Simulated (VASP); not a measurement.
Write the native input for VASP 6.6.1 that does the following.

- Task: single point
- Functional: PBE
- Dispersion: D3(BJ)
- Potentials or basis: VASP PAW PBE potentials, release 64 (Mo_sv)
- Cutoff: 400 eV
- k mesh: 12 × 12 × 1
- Occupations: methfessel-paxton, width 0.1 eV
- Spin: no spin polarisation
- Dipole correction: yes
- Further INCAR settings: ALGO = Normal; EDIFF = 1e-06; NBANDS = 36; NELMDL = -8

The structure of Mo lies in POSCAR:

```
Mo
1.0
    3.1264326107      0.0000000000      0.0000000000
    0.0000000000      3.1264326107      0.0000000000
    0.0000000000      0.0000000000     25.6202568942
Mo
4
Direct
    0.0000000000      0.0000000000      0.5723717643
    0.5000000000      0.5000000000      0.6318797360
    1.0000000000      0.0000000000      0.6965163824
    0.5000000000      0.5000000000      0.7513798620
```

These files were run (other wordings do the same):

INCAR

```
PREC = Accurate ; ENCUT = 400
EDIFF = 1E-6 ; ISMEAR = 1
SIGMA = 0.1 ; LREAL = F
LASPH = T ; NELM = 120
ALGO = Normal ; ISIF = 2
LWAVE = F ; LCHARG = F
LDIPOL = T ; IDIPOL = 3
DIPOL = 0.5 0.5 0.663 ; GGA = PE
IVDW = 12 ; NBANDS = 36
GGA_COMPAT = F ; NELMDL = -8
```

KPOINTS

```
Automatic mesh
0
Gamma
  12 12 1
```

Potentials or basis: VASP PAW PBE potentials, release 64 (Mo_sv).

The run is started by

```sh
$ cat potpaw_PBE.64/Mo_sv/POTCAR > POTCAR
$ mpirun -np 1 vasp_std > vasp.out
```

Results of the run:

```json
{"Largest force": "1.265 eV/Å", "Band gap on the k mesh": "zero (bands 28 and 29 overlap by 1.95 eV)", "Dispersion energy per atom": "-0.456 eV"}
```

It took 4.2 min on 1 thread of Intel Xeon 8481C, with other jobs on the host, peak memory 0.32 GiB.
